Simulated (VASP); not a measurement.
# Ga2SbN (P3m1) in VASP: notebook

The runs below take Ga2SbN through single point, relaxation of shape and atoms at fixed volume, relaxation of cell and atoms, with PBE.

Program: VASP 6.6.1. These are calculated values, not measurements. Logs are shortened: lines on timing, memory, paths and dates and some standing lists are left out, and cuts for length are marked.

## Step 1: The cell of the first run

It takes space group P3m1 (No. 156, trigonal). The conventional cell has a = 3.140 Å, b = 3.140 Å, c = 8.386 Å, α = 90.00°, β = 90.00°, γ = 120.00°. Ga (site symmetry 3m) has 1 N at 2.00 Å within 2.6 Å. Ga (site symmetry 3m) has 3 N at 1.93 Å within 2.6 Å. Sb (site symmetry 3m) has 4 Ga at 2.71 to 3.51 Å and 6 Sb at 3.14 Å within 3.6 Å. Within 2.6 Å of N (site symmetry 3m) lie 4 Ga at 1.93 to 2.00 Å.

## Step 2: Single point, PBE

File INCAR:

```
SYSTEM = Ga2SbN
ALGO = Normal ; EDIFF = 1E-6
ENCUT = 600 ; GGA = PE
GGA_COMPAT = .False. ; ISIF = 2
ISMEAR = -1 ; LASPH = .True.
LCHARG = .False. ; LREAL = .False.
LWAVE = .False. ; NBANDS = 26
NELM = 120 ; PREC = Accurate
SIGMA = 0.15
```

File KPOINTS:

```
k-points
0
Gamma
  18 18 6
  0 0 0
```

File POSCAR:

```
Ga2SbN
1.0
    3.1397957210      0.0000000000      0.0000000000
   -1.5698978605      2.7191428571      0.0000000000
    0.0000000000      0.0000000000      8.3856753717
Ga Sb N
2 1 1
Direct
    0.3333333333      0.6666666667      0.1379617654
    0.6666666667      0.3333333333      0.4562595515
    0.6666666667      0.3333333333      0.7798132011
    0.3333333333      0.6666666667      0.3759654820
```

Potentials or basis: VASP PAW PBE potentials, release 64 (Ga_d, Sb, N).

Command:

```bash
$ cat potpaw_PBE.64/Ga_d/POTCAR potpaw_PBE.64/Sb/POTCAR potpaw_PBE.64/N/POTCAR > POTCAR
$ mpirun -np 1 vasp_std > vasp.out
```

OUTCAR:

```text
SYSTEM = Ga2SbN
   EDIFF = 1E-6
   ENCUT = 600
   GGA = PE
   ISIF = 2
   ISMEAR = -1
   LASPH = .True.
   LREAL = .False.
   NELM = 120
   PREC = Accurate

 ion  position               nearest neighbor table
   1  0.333  0.667  0.138-   4 2.00
   2  0.667  0.333  0.456-   4 1.93   4 1.93   4 1.93   3 2.71
   3  0.667  0.333  0.780-   2 2.71
   4  0.333  0.667  0.376-   2 1.93   2 1.93   2 1.93   1 2.00

  LATTYP: Found a hexagonal cell.
 ALAT       =     3.1397957210
 C/A-ratio  =     2.6707710045

  Lattice vectors:

 A1 = (   3.1397957210,   0.0000000000,   0.0000000000)
 A2 = (  -1.5698978605,   2.7191428571,   0.0000000000)
 A3 = (   0.0000000000,   0.0000000000,   8.3856753717)

Analysis of symmetry for initial positions (statically):
=====================================================================
 Subroutine PRICEL returns:
 Original cell was already a primitive cell.

 Routine SETGRP: Setting up the symmetry group for a
 hexagonal supercell.

 Subroutine GETGRP returns: Found  6 space group operations
 (whereof  6 operations were pure point group operations)
 out of a pool of 24 trial point group operations.

The static configuration has the point symmetry C_3v.

Analysis of symmetry for dynamics (positions and initial velocities):
=====================================================================
 Subroutine PRICEL returns:
 Original cell was already a primitive cell.

 Routine SETGRP: Setting up the symmetry group for a
 hexagonal supercell.

 Subroutine GETGRP returns: Found  6 space group operations
 (whereof  6 operations were pure point group operations)
 out of a pool of 24 trial point group operations.

The dynamic configuration has the point symmetry C_3v.

 Subroutine INISYM returns: Found  6 space group operations
 (whereof  6 operations are pure point group operations),
 and found     1 'primitive' translations

----------------------------------------------------------------------------------------

                                     Primitive cell

  volume of cell :      71.5931

  direct lattice vectors                    reciprocal lattice vectors
[... 80 lines left out ...]
   NGXF,Y,Z  is equivalent  to a cutoff of  29.65, 29.65, 27.75 a.u.
 SYSTEM =  Ga2SbN
   PREC   = accura    normal or accurate (medium, high low for compatibility)
   ISTART =      0    job   : 0-new  1-cont  2-samecut
   ICHARG =      2    charge: 1-file 2-atom 10-const
   ISPIN  =      1    spin polarized calculation?
   LNONCOLLINEAR =      F non collinear calculations
   LSORBIT =      F    spin-orbit coupling
   LASPH  =      T    aspherical Exc in radial PAW
   ENCUT  =  600.0 eV  44.10 Ry    6.64 a.u.   6.27  6.27 16.75*2*pi/ulx,y,z
   NELM   =    120;   NELMIN=  2; NELMDL= -5     # of ELM steps
   EDIFF  = 0.1E-05   stopping-criterion for ELM
   LREAL  =      F    real-space projection
   EDIFFG = 0.1E-04   stopping-criterion for IOM
   NSW    =      0    number of steps for IOM
   IBRION =     -1    ionic relax: 0-MD 1-quasi-New 2-CG
   NFREE  =      0    steps in history (QN), initial steepest desc. (CG)
   ISIF   =      2    stress and relaxation
   ISYM   =      2    0-nonsym 1-usesym 2-fastsym
   POTIM  = 0.5000    time-step for ionic-motion
   TEBEG  =    0.0;   TEEND  =   0.0 temperature during run
   PSTRESS=    0.0 pullay stress
   NELECT =      36.0000    total number of electrons
   NUPDOWN=      -1.0000    fix difference up-down
   EMIN   =  10.00;   EMAX   =-10.00  energy-range for DOS
   EFERMI =   0.00;   METHOD = LEGACY
   ISMEAR =    -1;   SIGMA  =   0.15  broadening in eV -4-tet -1-fermi 0-gaus
   EFERMI_NEDOS =   21; number of points for ismear=-14 and -15
   IALGO  =     38    algorithm
   IMIX   =      4    mixing-type and parameters
     AMIX     =   0.40;   BMIX     =  1.00
     AMIX_MAG =   1.60;   BMIX_MAG =  1.00
  volume/ion in A,a.u.               =      17.90       120.78
  Fermi-wavevector in a.u.,A,eV,Ry     =   1.301823  2.460088 23.058370  1.694742
  Thomas-Fermi vector in A             =   2.432931
   LORBIT       =      0    0 simple, 1 ext, 2 COOP (PROOUT), +10 PAW based schemes
   GGA     = PE    functional components
   LHFCALC =     F    Hartree Fock is set to
   AEXX    =    0.0000 exact exchange contribution
   IVDW    =     0    specifies the selected vdW correction
   LEPSILON=     F    determine dielectric tensor
   LRPA    =     F    only Hartree local field effects (RPA)
 non-spin polarized calculation
  energy-cutoff  :      600.00
  volume of cell :       71.59
 maximum number of plane-waves:      2434
 NGX is ok and might be reduce to    28
   NGX = 13   NGY = 13   NGZ = 33

 number of electron      35.9999997 magnetization

 Free energy of the ion-electron system (eV)
  ---------------------------------------------------
  ext. energy  EPLUGINS =         0.00000000
  ---------------------------------------------------
  free energy    TOTEN  =       -18.32815145 eV

  energy without entropy =      -18.24558354  energy(sigma->0) =      -18.28686749

 E-fermi :   6.3528     XC(G=0): -10.6713

 val. band max:        6.3069256721   @ k =  -0.1667  -0.4444   0.1667
 cond. band min:       6.3552433078   @ k =   0.3889   0.1667   0.3333
 fundamental gap:      0.0483176358
 Fermi energy:         6.3527930276

 k-point     1 :       0.0000    0.0000    0.0000
  band No.  band energies     occupation
      1     -10.1966      2.00000
      2      -8.2293      2.00000
      3      -8.2161      2.00000
      4      -8.2161      2.00000
      5      -8.1523      2.00000
      6      -8.1523      2.00000
[... 685 lines left out ...]
     25      14.3301      0.00000
     26      15.4252      0.00000

 [... further k-points ...]
[... 5 lines left out ...]
  --------------------------------------------------------------------------------------
  -------------------------------------------------------------------------------------
  Total        2.2038281      2.2038281      2.2546935      0.0000000     -0.0000000      0.0000000
  in kB       49.3192919     49.3192919     50.4576058      0.0000000     -0.0000000      0.0000000
  external PRESSURE =      49.6987299 kB  Pullay stress =       0.0000000 kB

 VOLUME and BASIS-vectors are now :
 -----------------------------------------------------------------------------
  energy-cutoff  :      600.00
  volume of cell :       71.59
      direct lattice vectors                 reciprocal lattice vectors
     3.139795721  0.000000000  0.000000000     0.318492058  0.183881475  0.000000000
    -1.569897861  2.719142857  0.000000000     0.000000000  0.367762951  0.000000000
     0.000000000  0.000000000  8.385675372     0.000000000  0.000000000  0.119250979

 POSITION                                       TOTAL-FORCE (eV/Angst)
 -----------------------------------------------------------------------------------
     -0.00000      1.81276      1.15690         0.000000      0.000000     -0.024547
      1.56990      0.90638      3.82604        -0.000000      0.000000     -0.007631
      1.56990      0.90638      6.53926         0.000000     -0.000000      0.014572
     -0.00000      1.81276      3.15272        -0.000000      0.000000      0.017606
 -----------------------------------------------------------------------------------
    total drift:                               -0.000000     -0.000000      0.000421

  FREE ENERGIE OF THE ION-ELECTRON SYSTEM (eV)
  ---------------------------------------------------
  free  energy   TOTEN  =       -18.3281514456 eV

  energy  without entropy=      -18.2455835366  energy(sigma->0) =      -18.28686749
```

Wall time 12 min (1 thread of Oxide Virtual Turin-like, shared host); peak memory 0.52 GiB.

Results:

- Free energy: -18.3282 eV
- Pressure: 5.0 GPa
- Largest force: 0.025 eV/Å
- Band gap on the k mesh: zero (bands 18 and 19 overlap by 4.08 eV)

Forces in eV/Å, atoms in the order of the input:
```
Ga   0.000  0.000 -0.025
Ga   0.000  0.000 -0.008
Sb   0.000  0.000  0.015
N    0.000  0.000  0.018
```

Caveat: the cell stands under pressure; spin-orbit coupling is left out, which moves the levels of the heavy elements.

(Continued in part 2 of 2.)

The gap in the log of VASP goes by the Fermi energy; the results here count the filled bands.